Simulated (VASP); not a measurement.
A run of VASP 6.6.1 is set up as follows.

File INCAR:

```
SYSTEM = ZrTlF6
PREC = Accurate
ENCUT = 1350
EDIFF = 1E-6
ISMEAR = 0
SIGMA = 0.1
LREAL = .False.
LASPH = .True.
NELM = 200
ALGO = Normal
ISIF = 2
LWAVE = .False.
LCHARG = .False.
ISPIN = 2
MAGMOM = 1 0 0 0 0 0 0 0
LORBIT = 11
LMAXMIX = 4
GGA = PE
NBANDS = 48
GGA_COMPAT = .False.
```

File KPOINTS:

```
regular mesh
0
Gamma
  4 4 4
  0 0 0
```

Contents of POSCAR:

```
ZrTlF6
1.0
    0.0000000000      4.4461967000      4.4461967000
    4.4461967000      0.0000000000      4.4461967000
    4.4461967000      4.4461967000      0.0000000000
Zr Tl F
1 1 6
Direct
    0.0000000000      0.0000000000      0.0000000000
    0.5000000000      0.5000000000      0.5000000000
    0.7722940000      0.2277060000      0.2277060000
    0.2277060000      0.7722940000      0.7722940000
    0.2277060000      0.7722940000      0.2277060000
    0.7722940000      0.2277060000      0.7722940000
    0.2277060000      0.2277060000      0.7722940000
    0.7722940000      0.7722940000      0.2277060000
```

Potentials or basis: VASP PAW PBE potentials, release 64 (Zr_sv, Tl_d, F_h).

Run with:

```sh
$ cat potpaw_PBE.64/Zr_sv/POTCAR potpaw_PBE.64/Tl_d/POTCAR potpaw_PBE.64/F_h/POTCAR > POTCAR
$ mpirun -np 1 vasp_std > vasp.out
```

**Question.** Estimate the net moment.

**Answer.** 0.00 μB per cell.

**Question.** What does it give for the largest force?

**Answer.** 0.041 eV/Å.

**Question.** Estimate the pressure.

**Answer.** -0.1 GPa.

Forces in eV/Å, atoms in the order of the input:
```
Zr   0.000  0.000  0.000
Tl   0.000  0.000  0.000
F    0.041  0.000  0.000
F   -0.041  0.000  0.000
F    0.000  0.041  0.000
F    0.000 -0.041  0.000
F    0.000  0.000  0.041
F    0.000  0.000 -0.041
```

Cost: the PBE single point behind this (8 atoms in its input) took 10 min (wall time) on one MPI rank of AMD EPYC 9R45 (Zen 5). The host was shared, so the time is rough.
